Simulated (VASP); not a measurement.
Au, 2 atoms in the cell. It takes space group P6_3/mmc (No. 194, hexagonal). The conventional cell has a = 2.900 Å, b = 2.900 Å, c = 4.831 Å, α = 90.00°, β = 90.00°, γ = 120.00°. Au (site symmetry -6m2) has 12 Au at 2.90 to 2.94 Å within 3.8 Å. This isn't the form of Au at room conditions, which is fcc. This cell differs from its parent crystal: zz strain of -1 %.

* Program: VASP 6.6.1
* Task: electric field gradients
* Functional: PBEsol
* Potentials or basis: VASP PAW PBE potentials, release 64 (Au)
* Cutoff: 400 eV
* k mesh: 14 × 14 × 8
* Occupations: fermi-dirac, width 0.03 eV
* Spin: no spin polarisation
* Dipole correction: no
* Further INCAR settings: ALGO = Normal; EDIFF = 1e-08; NBANDS = 18

Potentials or basis: VASP PAW PBE potentials, release 64 (Au).

The run is started by

```sh
$ cat potpaw_PBE.64/Au/POTCAR > POTCAR
$ mpirun -np 1 vasp_std > vasp.out
```

Hardware: 1 thread of Intel Xeon 8481C, on a shared host.

**Question.** Estimate the wall time of this run.

**Answer.** Run time: 61 s on 1 thread of Intel Xeon 8481C, on a shared host, peak memory 0.17 GiB. Counts: scf iterations 13, k points 120.
